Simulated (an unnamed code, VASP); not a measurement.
**BaTiO3 in VASP and in the unnamed code**

Contents of POSCAR:

```
BaTiO3
1.0
    2.8401263243      1.6397476979      2.3314025156
   -2.8401263243      1.6397476979      2.3314025156
    0.0000000000     -3.2794953957      2.3314025156
Ba Ti O
1 1 3
Direct
   -0.0057798000     -0.0057798000     -0.0057798000
    0.4942202000      0.4942202000      0.4942202000
    0.4942202000      0.9942202000      0.4942202000
    0.4942202000      0.4942202000      0.9942202000
    0.9942202000      0.4942202000      0.4942202000
```

Contents of INCAR.step1:

```
SYSTEM = BaTiO3
  PREC = Accurate
  ENCUT = 660
  ISMEAR = 0
  SIGMA = 0.01
  LREAL = .FALSE.
  LASPH = .TRUE.
  NELM = 120
  NBANDS = 28
  GGA = PE
  ALGO = Normal
  EDIFF = 1E-5
  LWAVE = .TRUE.
  LCHARG = .FALSE.
  GGA_COMPAT = .FALSE.
```

File INCAR.step2:

```
SYSTEM = BaTiO3
  PREC = Accurate
  ENCUT = 660
  EDIFF = 1E-6
  ISMEAR = 0
  SIGMA = 0.01
  LREAL = .FALSE.
  LASPH = .TRUE.
  NELM = 120
  ALGO = Normal
  ISIF = 2
  LWAVE = .FALSE.
  LCHARG = .FALSE.
  METAGGA = R2SCAN
  LMIXTAU = .TRUE.
  NBANDS = 28
  ISTART = 1
  GGA_COMPAT = .FALSE.
```

The input KPOINTS:

```
regular mesh
0
G
  9 9 9
  0 0 0
```

Input for the unnamed code:

```yaml
crystal:
  lattice:
    - [2.8401263243, 1.6397476979, 2.3314025156]
    - [-2.8401263243, 1.6397476979, 2.3314025156]
    - [0.0, -3.2794953957, 2.3314025156]
  atoms:
    - { symbol: Ba, position: [-0.0057798, -0.0057798, -0.0057798] }
    - { symbol: Ti, position: [0.4942202, 0.4942202, 0.4942202] }
    - { symbol: O, position: [0.4942202, 0.9942202, 0.4942202] }
    - { symbol: O, position: [0.4942202, 0.4942202, 0.9942202] }
    - { symbol: O, position: [0.9942202, 0.4942202, 0.4942202] }
basis:
  ecutwfc: 600.0
  xc_grid: 2
kpoints:
  mp_grid: { grid: [9, 9, 9] }
hamiltonian:
  xc: r2scan
  pseudopotentials: { kind: paw, paw: { folder: soft_1 } }
scf:
  occupations: { method: fixed }
output:
  forces: true
  stress: true
  eigenvalues: true
  polarization: {}
```

Change from the starting cell: polar distortion scaled by 0.00.

Alike in both runs: task single point; functional r2SCAN; k mesh 9 × 9 × 9; no spin polarisation.

```csv
,VASP,unnamed code
version,VASP 6.6.1,unnamed code
potentials or method,"VASP PAW PBE potentials, release 64 (Ba_sv, Ti_sv, O)","scalar-relativistic, plane waves, PAW"
plane-wave cutoff (eV),660,600
occupations,"gaussian, width 0.01 eV",fixed
valence electrons in the cell,40,40
```

```tsv
	VASP	unnamed code	unnamed code less VASP
gap on the k mesh at the Fermi level (eV)	2.13	2.15	+0.025
least direct gap on the mesh (eV)	2.25	2.23	-0.022
pressure (GPa)	-2.2	-3.8	-1.61
traceless stress, the component that is largest in VASP (GPa)	-0.94	-0.91	+0.027
```

VASP's potentials were made for PBE, not for r2SCAN.

Neither program's run includes spin-orbit coupling.

Run times:

|  | VASP | unnamed code |
| --- | --- | --- |
| wall time | not given | 8.9 s |
| run on | 1 core | 4 threads |
| processor | virtual AMD Turin | Intel Xeon 6975P-C (Granite Rapids) |
| launch command | `mpirun -np 1 vasp_std > vasp.out` | `dft run input.yaml --threads 4 --pin off --max-ram 10240MiB --backend cpu --events-out ev --progress --plain --runs-dir out` |

Each time is that of a single run on a shared host, so it is rough. A run may also have computed things that aren't shown. The unnamed code was a development build. These times show the scale of the cost.
